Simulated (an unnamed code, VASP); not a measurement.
# C21O: VASP beside the unnamed code

INCAR

```
PREC = Accurate
ENCUT = 520
EDIFF = 1E-7
ISMEAR = 0
SIGMA = 0.05
LREAL = Auto
LASPH = True
NELM = 60
ALGO = Normal
ISIF = 2
LWAVE = False
LCHARG = False
LDIPOL = True
IDIPOL = 3
DIPOL = 0.5 0.5 0.295
GGA = PE
IVDW = 12
NBANDS = 62
```

The input KPOINTS:

```
Automatic mesh
0
Gamma
  5 8 1
```

The input POSCAR:

```
C21O
1.0
    5.0304222913      0.0000000000      0.0000000000
    0.0000000000      3.5570457144      0.0000000000
    0.0000000000      0.0000000000     23.8251416051
C O
21 1
Direct
    0.2500000000      0.0000000000      0.1678898731
    0.7500000000      0.0000000000      0.1678898731
    0.0000000000      0.2500000000      0.1678898731
    0.5000000000      0.2500000000      0.1678898731
    0.0000000000      0.5000000000      0.2206746831
    0.5000000000      0.5000000000      0.2206746831
    0.2500000000      0.7500000000      0.2206746831
    0.7500000000      0.7500000000      0.2206746831
    0.2500000000      0.0023818432      0.2733210081
    0.7500000000      0.0023818432      0.2733210081
    0.0000000000      0.2476181568      0.2733210081
    0.5000000000      0.2476181568      0.2733210081
    0.0000000000      0.5094747646      0.3275705903
    0.5000000000      0.5094747646      0.3275705903
    0.2500000000      0.7405252354      0.3275705903
    0.7500000000      0.7405252354      0.3275705903
    0.2500000000      0.0286707501      0.3725115994
    0.7500000000      0.0286707501      0.3725115994
    0.0000000000      0.2213292499      0.3725115994
    0.5000000000      0.2213292499      0.3725115994
    0.5000000000      0.5286707501      0.5425000959
    0.5000000000      0.5286707501      0.4942317574
```

Input for the unnamed code:

```yaml
crystal:
  lattice:
    - [5.0304222913, 0.0, 0.0]
    - [0.0, 3.5570457144, 0.0]
    - [0.0, 0.0, 23.8251416051]
  atoms:
    - { symbol: C, position: [0.25, 0.0, 0.1678898731] }
    - { symbol: C, position: [0.75, 0.0, 0.1678898731] }
    - { symbol: C, position: [0.0, 0.25, 0.1678898731] }
    - { symbol: C, position: [0.5, 0.25, 0.1678898731] }
    - { symbol: C, position: [0.0, 0.5, 0.2206746831] }
    - { symbol: C, position: [0.5, 0.5, 0.2206746831] }
    - { symbol: C, position: [0.25, 0.75, 0.2206746831] }
    - { symbol: C, position: [0.75, 0.75, 0.2206746831] }
    - { symbol: C, position: [0.25, 0.0023818432, 0.2733210081] }
    - { symbol: C, position: [0.75, 0.0023818432, 0.2733210081] }
    - { symbol: C, position: [0.0, 0.2476181568, 0.2733210081] }
    - { symbol: C, position: [0.5, 0.2476181568, 0.2733210081] }
    - { symbol: C, position: [0.0, 0.5094747646, 0.3275705903] }
    - { symbol: C, position: [0.5, 0.5094747646, 0.3275705903] }
    - { symbol: C, position: [0.25, 0.7405252354, 0.3275705903] }
    - { symbol: C, position: [0.75, 0.7405252354, 0.3275705903] }
    - { symbol: C, position: [0.25, 0.0286707501, 0.3725115994] }
    - { symbol: C, position: [0.75, 0.0286707501, 0.3725115994] }
    - { symbol: C, position: [0.0, 0.2213292499, 0.3725115994] }
    - { symbol: C, position: [0.5, 0.2213292499, 0.3725115994] }
    - { symbol: O, position: [0.5, 0.5286707501, 0.4942317574] }
    - { symbol: C, position: [0.5, 0.5286707501, 0.5425000959] }
basis:
  ecutwfc: 420
kpoints:
  mp_grid: { grid: [5, 8, 1] }
hamiltonian:
  xc: pbe
  pseudopotentials: { kind: paw, paw: { folder: soft_1 } }
  dispersion: d3bj
scf:
  occupations: { method: gaussian, width: 0.05 }
output:
  forces: true
  eigenvalues: true
efield:
  axis: 3
  dipole_correction: true
  ramp_width: 0.04
```

Alike in both runs: task single point; functional PBE; dispersion D3(BJ); k mesh 5 × 8 × 1; occupations gaussian, width 0.05 eV; no spin polarisation.

```csv
,VASP,unnamed code
version,VASP 6.6.1,unnamed code
potentials or method,"VASP PAW PBE potentials, release 64 (C, O)","scalar-relativistic, plane waves, PAW"
plane-wave cutoff (eV),520,420
valence electrons in the cell,90,90
```

The unnamed code gave:

| Property | Result |
| --- | --- |
| gap on the k mesh at the Fermi level (eV) | none |
| rms of the force components (eV/Å) | 1.167 |

Problem. Which values does VASP return?

Solution. gap on the k mesh at the Fermi level (eV): none; rms of the force components (eV/Å): 1.138.

A gap of «none» marks a metal or a gap that the smearing closes.

Noted on VASP's run: the standard files for N, O and F lose accuracy on very short bonds.

Time and hardware:

- unnamed code: 25 s of wall time on 2 threads of an Arm Neoverse V2, started by `dft run input.yaml --threads 2 --pin off --max-ram 6144MiB --backend cpu --events-out ev --progress --plain --runs-dir out`.

Each run was timed once on a host shared with other jobs, which can slow it. A run may also have computed things that aren't shown. The unnamed code was a development build.
